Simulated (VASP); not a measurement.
AlAs:

```
CELL_PARAMETERS angstrom
0.00000 2.86765 2.86765
2.86765 0.00000 2.86765
2.86765 2.86765 0.00000
ATOMIC_POSITIONS crystal
As 0.75000 0.75000 0.75000
Al 0.00000 0.00000 0.00000
```

Program: VASP 6.6.1. Alike in all runs: task single point; potentials or basis VASP PAW PBE potentials, release 64 (As, Al); no spin polarisation; cell as given; k mesh 8 × 8 × 8; smearing fermi-dirac 0.05 eV.

Question: Order these runs on this cell by their band gap on the k mesh, lowest first.
A. level RPBE+D4; cutoff (eV) 500
B. level r2SCAN; cutoff (eV) 550
C. level PBEsol; cutoff (eV) 500

Answer: C (1.38 eV), A (1.58 eV), B (1.85 eV).

A k mesh can miss the band edges.

Timing: 3 timed runs behind this (inputs of 2 atoms) took 17 to 39 s of wall time each, on one MPI rank of various AMD EPYC and Intel Xeon processors. The hosts were shared, so the times are rough.
